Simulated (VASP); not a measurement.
BP, 2 atoms in the cell. The cell holds a slab with vacuum, 2 atoms: a = 2.973 Å, b = 2.973 Å, c = 28.000 Å, α = 90.00°, β = 90.00°, γ = 120.00°. 

| Item | Value |
| --- | --- |
| Program | VASP 6.6.1 |
| Task | single point |
| Functional | PBE |
| Potentials or basis | VASP PAW PBE potentials, release 64 (B, P) |
| Cutoff | 420 eV |
| k mesh | 12 × 12 × 1 |
| Occupations | gaussian, width 0.02 eV |
| Spin | no spin polarisation |
| Dipole correction | yes |
| Further INCAR settings | ALGO = Normal; EDIFF = 1e-06; NBANDS = 11; NELMDL = -8 |

Potentials or basis: VASP PAW PBE potentials, release 64 (B, P).

The run is started by

```sh
$ cat potpaw_PBE.64/B/POTCAR potpaw_PBE.64/P/POTCAR > POTCAR
$ mpirun -np 1 vasp_std > vasp.out
```

Hardware: 1 thread of Intel Xeon 8481C, on a shared host.

How long does it take, and how much memory?

Wall time 57 s on 1 thread of Intel Xeon 8481C, on a shared host, peak memory 0.27 GiB. Counts: scf iterations 26, k points 19.
